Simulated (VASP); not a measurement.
# Li3Ca (I4/mmm) in VASP: single point with LDA

Aim: the single point of Li3Ca with LDA.

All numbers are computed with VASP 6.6.1; they aren't measurements. Logs are shortened: lines on timing, memory, paths and dates and some standing lists are left out, and cuts for length are marked.

## Step 1: The cell of the first run

Symmetry: I4/mmm, No. 139, tetragonal system. The conventional cell has a = 4.665 Å, b = 4.665 Å, c = 9.781 Å, α = 90.00°, β = 90.00°, γ = 90.00°. Within 4.3 Å of Li (site symmetry -4m2) lie 8 Li at 3.30 to 3.38 Å and 4 Ca at 3.38 Å. Li (site symmetry 4/mmm) has 4 Ca at 3.30 Å and 8 Li at 3.38 Å within 4.3 Å. Within 4.3 Å of Ca (site symmetry 4/mmm) lie 12 Li at 3.30 to 3.38 Å.

## Step 2: Single point, LDA

The input, INCAR:

```
SYSTEM = Li3Ca
ALGO = Normal
EDIFF = 1E-6
ENCUT = 750
GGA_COMPAT = .FALSE.
ISIF = 2
ISMEAR = 1
LASPH = .TRUE.
LCHARG = .FALSE.
LREAL = .FALSE.
LWAVE = .FALSE.
NBANDS = 18
NELM = 120
PREC = Accurate
SIGMA = 0.15
```

The input, KPOINTS:

```
k-points
0
G
  6 6 6
  0 0 0
```

The input, POSCAR:

```
Li3Ca
1.0
   -2.3324400000      2.3324400000      4.8905000000
    2.3324400000     -2.3324400000      4.8905000000
    2.3324400000      2.3324400000     -4.8905000000
Li Ca
3 1
Direct
    0.7500000000      0.2500000000      0.5000000000
    0.2500000000      0.7500000000      0.5000000000
    0.5000000000      0.5000000000      0.0000000000
    0.0000000000      0.0000000000      0.0000000000
```

Potentials or basis: VASP PAW LDA potentials, release 64 (Li_sv, Ca_sv).

Started as:

```sh
$ cat potpaw_LDA.64/Li_sv/POTCAR potpaw_LDA.64/Ca_sv/POTCAR > POTCAR
$ mpirun -np 1 vasp_std > vasp.out
```

OUTCAR:

```text
SYSTEM = Li3Ca
   EDIFF = 1E-6
   ENCUT = 750
   ISIF = 2
   ISMEAR = 1
   LASPH = .TRUE.
   LREAL = .FALSE.
   NELM = 120
   PREC = Accurate

 ion  position               nearest neighbor table
   1  0.750  0.250  0.500-
   2  0.250  0.750  0.500-
   3  0.500  0.500  0.000-
   4  0.000  0.000  0.000-

  LATTYP: Found a body centered tetragonal cell.
 ALAT       =     4.6648800000
 C/A-ratio  =     2.0967313200

  Lattice vectors:

 A1 = (  -2.3324400000,   2.3324400000,   4.8905000000)
 A2 = (   2.3324400000,  -2.3324400000,   4.8905000000)
 A3 = (   2.3324400000,   2.3324400000,  -4.8905000000)

Analysis of symmetry for initial positions (statically):
=====================================================================
 Subroutine PRICEL returns:
 Original cell was already a primitive cell.

 Routine SETGRP: Setting up the symmetry group for a
 body centered tetragonal supercell.

 Subroutine GETGRP returns: Found 16 space group operations
 (whereof 16 operations were pure point group operations)
 out of a pool of 16 trial point group operations.

The static configuration has the point symmetry D_4h.

Analysis of symmetry for dynamics (positions and initial velocities):
=====================================================================
 Subroutine PRICEL returns:
 Original cell was already a primitive cell.

 Routine SETGRP: Setting up the symmetry group for a
 body centered tetragonal supercell.

 Subroutine GETGRP returns: Found 16 space group operations
 (whereof 16 operations were pure point group operations)
 out of a pool of 16 trial point group operations.

The dynamic configuration has the point symmetry D_4h.

 Subroutine INISYM returns: Found 16 space group operations
 (whereof 16 operations are pure point group operations),
 and found     1 'primitive' translations

----------------------------------------------------------------------------------------

                                     Primitive cell

  volume of cell :     106.4227

  direct lattice vectors                    reciprocal lattice vectors
    -2.332440000  2.332440000  4.890500000     0.000000000  0.214367787  0.102239035
     2.332440000 -2.332440000  4.890500000     0.214367787  0.000000000  0.102239035
     2.332440000  2.332440000 -4.890500000     0.214367787  0.214367787  0.000000000

  length of vectors
     5.898944224  5.898944224  5.898944224     0.237500249  0.237500249  0.303161831

  position of ions in fractional coordinates (direct lattice)
     0.750000000  0.250000000  0.500000000
     0.250000000  0.750000000  0.500000000
     0.500000000  0.500000000  0.000000000
     0.000000000  0.000000000  0.000000000

  ion indices of the primitive-cell ions
   primitive index   ion index
                 1           1
                 2           2
                 3           3
                 4           4

----------------------------------------------------------------------------------------

 KPOINTS: k-points

Automatic generation of k-mesh.
 Grid dimensions read from file:
 generate k-points for:    6    6    6

 Generating k-lattice:

  Cartesian coordinates                     Fractional coordinates (reciprocal lattice)
     0.000000000  0.035727964  0.017039839     0.166666667  0.000000000  0.000000000
     0.035727964  0.000000000  0.017039839     0.000000000  0.166666667  0.000000000
     0.035727964  0.035727964  0.000000000     0.000000000  0.000000000  0.166666667

  Length of vectors
     0.039583375  0.039583375  0.050526972

  Shift w.r.t. Gamma in fractional coordinates (k-lattice)
     0.000000000  0.000000000  0.000000000

 Subroutine IBZKPT returns following result:
 ===========================================

 Found     30 irreducible k-points:

 Following reciprocal coordinates:
            Coordinates               Weight
  0.000000  0.000000  0.000000      1.000000
  0.166667 -0.000000  0.000000      8.000000
  0.333333 -0.000000  0.000000      8.000000
  0.500000  0.000000 -0.000000      4.000000
  0.166667  0.166667  0.000000      8.000000
  0.333333  0.166667  0.000000     16.000000
[... 16 lines left out ...]
 -0.333333 -0.333333  0.166667      8.000000
 -0.166667 -0.333333  0.166667      8.000000
 [... further k-points ...]
   k-points           NKPTS =     30   k-points in BZ     NKDIM =     30   number of bands    NBANDS=     18
   number of dos      NEDOS =    301   number of ions     NIONS =      4
   total plane-waves  NPLWV = 157464
   dimension x,y,z NGX =    54 NGY =   54 NGZ =   54
   dimension x,y,z NGXF=   108 NGYF=  108 NGZF=  108
   ions per type =               3   1
   NGX,Y,Z   is equivalent  to a cutoff of  15.22, 15.22, 15.22 a.u.
   NGXF,Y,Z  is equivalent  to a cutoff of  30.44, 30.44, 30.44 a.u.
 SYSTEM =  Li3Ca
   PREC   = accura    normal or accurate (medium, high low for compatibility)
   ISTART =      0    job   : 0-new  1-cont  2-samecut
   ICHARG =      2    charge: 1-file 2-atom 10-const
   ISPIN  =      1    spin polarized calculation?
   LNONCOLLINEAR =      F non collinear calculations
   LSORBIT =      F    spin-orbit coupling
   LASPH  =      T    aspherical Exc in radial PAW
   ENCUT  =  750.0 eV  55.12 Ry    7.42 a.u.  13.17 13.17 13.17*2*pi/ulx,y,z
   NELM   =    120;   NELMIN=  2; NELMDL= -5     # of ELM steps
   EDIFF  = 0.1E-05   stopping-criterion for ELM
   LREAL  =      F    real-space projection
   EDIFFG = 0.1E-04   stopping-criterion for IOM
   NSW    =      0    number of steps for IOM
   IBRION =     -1    ionic relax: 0-MD 1-quasi-New 2-CG
   NFREE  =      0    steps in history (QN), initial steepest desc. (CG)
   ISIF   =      2    stress and relaxation
   ISYM   =      2    0-nonsym 1-usesym 2-fastsym
   POTIM  = 0.5000    time-step for ionic-motion
   TEBEG  =    0.0;   TEEND  =   0.0 temperature during run
   PSTRESS=    0.0 pullay stress
   NELECT =      19.0000    total number of electrons
   NUPDOWN=      -1.0000    fix difference up-down
   EMIN   =  10.00;   EMAX   =-10.00  energy-range for DOS
   EFERMI =   0.00;   METHOD = LEGACY
   ISMEAR =     1;   SIGMA  =   0.15  broadening in eV -4-tet -1-fermi 0-gaus
   EFERMI_NEDOS =   21; number of points for ismear=-14 and -15
   IALGO  =     38    algorithm
   IMIX   =      4    mixing-type and parameters
     AMIX     =   0.40;   BMIX     =  1.00
     AMIX_MAG =   1.60;   BMIX_MAG =  1.00
  volume/ion in A,a.u.               =      26.61       179.54
  Fermi-wavevector in a.u.,A,eV,Ry     =   0.921824  1.741995 11.561677  0.849759
  Thomas-Fermi vector in A             =   2.047283
   LORBIT       =      0    0 simple, 1 ext, 2 COOP (PROOUT), +10 PAW based schemes
   GGA     = CA    functional components
   LHFCALC =     F    Hartree Fock is set to
   AEXX    =    0.0000 exact exchange contribution
   IVDW    =     0    specifies the selected vdW correction
   LEPSILON=     F    determine dielectric tensor
   LRPA    =     F    only Hartree local field effects (RPA)
 non-spin polarized calculation
 Methfessel and Paxton  Order N= 1 SIGMA  =   0.15
  energy-cutoff  :      750.00
  volume of cell :      106.42
 maximum number of plane-waves:      4997
 NGX is ok and might be reduce to    54

 number of electron      19.0000002 magnetization

 Free energy of the ion-electron system (eV)
  ---------------------------------------------------
  ext. energy  EPLUGINS =         0.00000000
  ---------------------------------------------------
  free energy    TOTEN  =        -8.11815724 eV

  energy without entropy =       -8.12164702  energy(sigma->0) =       -8.11932050

 E-fermi :   0.9201     XC(G=0):  -7.3837

 val. band max:        0.8892193183   @ k =  -0.1667   0.1667   0.1667
 cond. band min:       0.9260073208   @ k =   0.1667   0.1667   0.1667
 fundamental gap:      0.0367880024
 Fermi energy:         0.9201032854

 k-point     1 :       0.0000    0.0000    0.0000
  band No.  band energies     occupation
      1     -44.7891      2.00000
      2     -44.7835      2.00000
      3     -44.6757      2.00000
      4     -40.6604      2.00000
      5     -21.9523      2.00000
      6     -21.9418      2.00000
[... 10 lines left out ...]
     17       5.2798      0.00000
     18       6.1972      0.00000

 k-point     2 :       0.1667   -0.0000    0.0000
  band No.  band energies     occupation
      1     -44.7887      2.00000
      2     -44.7839      2.00000
      3     -44.6757      2.00000
      4     -40.6603      2.00000
      5     -21.9522      2.00000
      6     -21.9447      2.00000
[... 10 lines left out ...]
     17       4.9254      0.00000
     18       6.3161      0.00000

 k-point     3 :       0.3333   -0.0000    0.0000
  band No.  band energies     occupation
      1     -44.7876      2.00000
      2     -44.7848      2.00000
      3     -44.6757      2.00000
      4     -40.6602      2.00000
      5     -21.9520      2.00000
      6     -21.9503      2.00000
[... 10 lines left out ...]
     17       5.0975      0.00000
     18       6.5045      0.00000

 k-point     4 :       0.5000    0.0000   -0.0000
  band No.  band energies     occupation
      1     -44.7862      2.00000
      2     -44.7862      2.00000
      3     -44.6757      2.00000
      4     -40.6601      2.00000
      5     -21.9531      2.00000
      6     -21.9518      2.00000
[... 375 lines left out ...]
      4     -40.6602      2.00000
      5     -21.9522      2.00000
      6     -21.9503      2.00000
[... 10 lines left out ...]
     17       5.6756      0.00000
     18       6.7033      0.00000

 k-point    23 :      -0.3333   -0.3333    0.1667
  band No.  band energies     occupation
      1     -44.7883      2.00000
      2     -44.7842      2.00000
      3     -44.6757      2.00000
      4     -40.6602      2.00000
      5     -21.9525      2.00000
      6     -21.9446      2.00000
[... 10 lines left out ...]
     17       6.3569      0.00000
     18       6.7983      0.00000

 k-point    24 :      -0.1667   -0.3333    0.1667
  band No.  band energies     occupation
      1     -44.7886      2.00000
      2     -44.7839      2.00000
      3     -44.6757      2.00000
      4     -40.6603      2.00000
      5     -21.9526      2.00000
      6     -21.9447      2.00000
[... 10 lines left out ...]
     17       5.6092      0.00000
     18       6.5680      0.00000

 [... further k-points ...]

------------------------ aborting loop because EDIFF is reached ----------------------------------------

  FORCE on cell =-STRESS in cart. coord.  units (eV):
  Direction    XX          YY          ZZ          XY          YZ          ZX
  --------------------------------------------------------------------------------------
  -------------------------------------------------------------------------------------
  Total       -1.0551339     -1.0551339     -0.6603248      0.0000000      0.0000000      0.0000000
  in kB      -15.8848798    -15.8848798     -9.9410896      0.0000000      0.0000000      0.0000000
  external PRESSURE =     -13.9036164 kB  Pullay stress =       0.0000000 kB

 VOLUME and BASIS-vectors are now :
 -----------------------------------------------------------------------------
  energy-cutoff  :      750.00
  volume of cell :      106.42
      direct lattice vectors                 reciprocal lattice vectors
    -2.332440000  2.332440000  4.890500000     0.000000000  0.214367787  0.102239035
     2.332440000 -2.332440000  4.890500000     0.214367787  0.000000000  0.102239035
     2.332440000  2.332440000 -4.890500000     0.214367787  0.214367787  0.000000000

 POSITION                                       TOTAL-FORCE (eV/Angst)
 -----------------------------------------------------------------------------------
      0.00000      2.33244      2.44525         0.000000     -0.000000     -0.000000
      2.33244      0.00000      2.44525        -0.000000     -0.000000      0.000000
      0.00000      0.00000      4.89050        -0.000000      0.000000     -0.000000
      0.00000      0.00000      0.00000        -0.000000      0.000000     -0.000000
 -----------------------------------------------------------------------------------
    total drift:                                0.000000      0.000000      0.000000

  FREE ENERGIE OF THE ION-ELECTRON SYSTEM (eV)
  ---------------------------------------------------
  free  energy   TOTEN  =        -8.1181572381 eV

  energy  without entropy=       -8.1216470244  energy(sigma->0) =       -8.11932050
```

Wall time 1.9 min (1 thread of Intel Xeon (Emerald Rapids), shared host); peak memory 0.34 GiB.

Results:

```
Free energy            : -8.1182 eV
Pressure               : -1.4 GPa
Band gap on the k mesh : zero (an odd number of electrons rules out a gap without spin polarisation)
```

Stress tensor (GPa, compression positive):
```
-1.59  0.00  0.00
 0.00 -1.59  0.00
 0.00  0.00 -0.99
```

The gap in the log of VASP goes by the Fermi energy; the results here count the filled bands.